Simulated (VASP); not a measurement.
GaAs: single point with PBE

The system is GaAs.

```xyz
2
Lattice="0.0000 2.8268 2.8268 2.8268 0.0000 2.8268 2.8268 2.8268 0.0000" Properties=species:S:1:pos:R:3 pbc="T T T"
Ga    0.0000    0.0000    0.0000
As    1.4134    1.4134    1.4134
```

```json
{"Program": "VASP 6.6.1", "Task": "single point", "Functional": "PBE", "Potentials or basis": "VASP PAW PBE potentials, release 64 (Ga_d, As)", "Cutoff": "400 eV", "k mesh": "8 × 8 × 8", "Occupations": "gaussian, width 0.01 eV", "Spin": "no spin polarisation", "Dipole correction": "no", "k mesh for the DOS": "12 × 12 × 12", "Occupations for the DOS": "tetrahedron", "Further INCAR settings": "ALGO = Normal; EDIFF = 1e-06; NBANDS = 16"}
```

| Quantity | Value |
| --- | --- |
| Valence electrons inside the program's atomic spheres | Ga 11.68; As 2.84 |

Levels at points of the mesh, in eV from the valence-band top:
| k point | band 6 | band 7 | band 8 | band 9 | band 10 | band 11 | band 12 | band 13 |
| --- | --- | --- | --- | --- | --- | --- | --- | --- |
| (0.00, 0.00, 0.00) | -12.73 | 0.00 | 0.00 | 0.00 | 0.52 | 3.72 | 3.72 | 3.72 |
| (0.50, 0.00, 0.00) | -10.96 | -6.64 | -1.14 | -1.14 | 1.00 | 4.63 | 4.63 | 7.75 |
| (0.50, 0.50, 0.00) | -10.22 | -6.82 | -2.68 | -2.68 | 1.46 | 1.65 | 10.16 | 10.16 |

It took 50 s on 1 thread of Intel(R) Xeon(R) Processor (Emerald Rapids) (shared host), peak memory 0.17 GiB.
